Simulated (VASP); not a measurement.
Wanted: the native input for a VASP 6.6.1 run.

```yaml
Task: single point
Functional: LDA
Potentials_or_basis: VASP PAW LDA potentials, release 64 (Nb_sv)
Cutoff: 500 eV
k_mesh: 13 × 13 × 13
Occupations: fermi-dirac, width 0.05 eV
Spin: collinear spin
Starting_moments: "[1.0] μB"
Dipole_correction: no
Further_INCAR_settings: ALGO = Normal; EDIFF = 1e-06; NBANDS = 16
```

The structure of Nb lies in POSCAR:

```
Nb
1.0
    0.0000000000      2.1150000000      2.1150000000
    2.1150000000      0.0000000000      2.1150000000
    2.1150000000      2.1150000000      0.0000000000
Nb
1
Direct
    0.0000000000      0.0000000000      0.0000000000
```

This isn't the form of Nb at room conditions, which is bcc.

The input as run:

INCAR

```
SYSTEM = Nb
PREC = Accurate
ENCUT = 500
EDIFF = 1E-6
ISMEAR = -1
SIGMA = 0.05
LREAL = .FALSE.
LASPH = .TRUE.
NELM = 200
ALGO = Normal
ISIF = 2
LWAVE = .FALSE.
LCHARG = .FALSE.
ISPIN = 2
MAGMOM = 1
LORBIT = 11
LMAXMIX = 4
GGA = CA
NBANDS = 16
GGA_COMPAT = .FALSE.
```

KPOINTS

```
regular mesh
0
G
  13 13 13
  0 0 0
```

Potentials or basis: VASP PAW LDA potentials, release 64 (Nb_sv).

Command:

```sh
$ cat potpaw_LDA.64/Nb_sv/POTCAR > POTCAR
$ mpirun -np 1 vasp_std > vasp.out
```

Results of the run:

```yaml
Pressure: -10.6 GPa
Net_moment: 0.00 μB per cell
Valence_electrons_inside_the_program's_atomic_spheres: Nb 10.65
```

Caveat: the cell stands under tension.

Run time: 28 s on 1 thread of Intel(R) Xeon(R) Processor (Emerald Rapids) (shared host), peak memory 0.16 GiB.
